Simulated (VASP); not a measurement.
Input of a VASP 6.6.1 run:

INCAR

```
PREC = Accurate ; ENCUT = 500
EDIFF = 1E-6 ; ISMEAR = -1
SIGMA = 0.05 ; LREAL = False
LASPH = True ; NELM = 120
ALGO = Normal ; ISIF = 2
LWAVE = False ; LCHARG = True
GGA = PS ; LELF = True
LVHAR = True ; NBANDS = 16
GGA_COMPAT = False
```

The input KPOINTS:

```
regular mesh
0
Gamma
  7 7 7
```

Contents of POSCAR:

```
AgI
1.0
    0.0000000000      3.2365000000      3.2365000000
    3.2365000000      0.0000000000      3.2365000000
    3.2365000000      3.2365000000      0.0000000000
I Ag
1 1
Direct
    0.7500000000      0.7500000000      0.7500000000
    0.0000000000      0.0000000000      0.0000000000
```

Potentials or basis: VASP PAW PBE potentials, release 64 (I, Ag).

The run is started by

```console
$ cat potpaw_PBE.64/I/POTCAR potpaw_PBE.64/Ag/POTCAR > POTCAR
$ mpirun -np 1 vasp_std > vasp.out
```

**Question.** What does it give for the pressure?

**Answer.** -0.4 GPa.

**Question.** Estimate the band gap on the k mesh.

**Answer.** 1.20 eV, direct.

Caveat: the PAW data sets were made with another functional, which shifts forces and pressure a little; spin-orbit coupling is left out, which moves the levels of the heavy elements. A hybrid or GW would open this gap; PBEsol tends to underestimate it.

Run time: the PBEsol single point behind this (2 atoms in its input) took 44 s of wall time on one MPI rank of Intel Xeon 8259CL. The host was shared with other jobs.
